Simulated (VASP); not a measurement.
Set up this calculation in VASP 6.6.1, as the native input.

- Task: single point
- Functional: PBE
- Potentials or basis: VASP PAW PBE potentials, release 64 (Ga_d, As)
- Cutoff: 520 eV
- k mesh: 12 × 12 × 6
- Occupations: gaussian, width 0.1 eV
- Spin: no spin polarisation
- Dipole correction: no
- Further INCAR settings: ALGO = Normal; EDIFF = 1e-06; NBANDS = 28

The structure of GaAs5 lies in POSCAR:

```
GaAs5
1.0
    4.9248803948      0.0000000000      0.0000000000
   -2.4624401974      4.2650715325      0.0000000000
    0.0000000000      0.0000000000      5.9169747743
Ga As
1 5
Direct
    0.0000000000      0.0000000000      0.0000000000
    0.3333333333      0.6666666667      0.7137177327
    0.3333333333      0.6666666667      0.2862822673
    0.6666666667      0.3333333333      0.2862822673
    0.6666666667      0.3333333333      0.7137177327
    0.0000000000      0.0000000000      0.5000000000
```

These files were run (other wordings do the same):

INCAR

```
SYSTEM = GaAs5
  PREC = Accurate
  ENCUT = 520
  EDIFF = 1E-6
  ISMEAR = 0
  SIGMA = 0.1
  LREAL = .False.
  LASPH = .True.
  NELM = 100
  ALGO = Normal
  ISIF = 2
  LWAVE = .False.
  LCHARG = .False.
  GGA = PE
  NBANDS = 28
```

KPOINTS

```
regular mesh
0
Gamma
  12 12 6
  0 0 0
```

Potentials or basis: VASP PAW PBE potentials, release 64 (Ga_d, As).

The run is started by

```console
$ cat potpaw_PBE.64/Ga_d/POTCAR potpaw_PBE.64/As/POTCAR > POTCAR
$ mpirun -np 1 vasp_std > vasp.out
```

Results of the run:

```
Pressure               : 0.1 GPa
Largest force          : 0.027 eV/Å
Band gap on the k mesh : zero (bands 19 and 20 overlap by 2.95 eV)
```

Run time: 4 min on 1 thread of Intel(R) Xeon(R) 6975P-C (Granite Rapids) (shared host), peak memory 0.41 GiB.
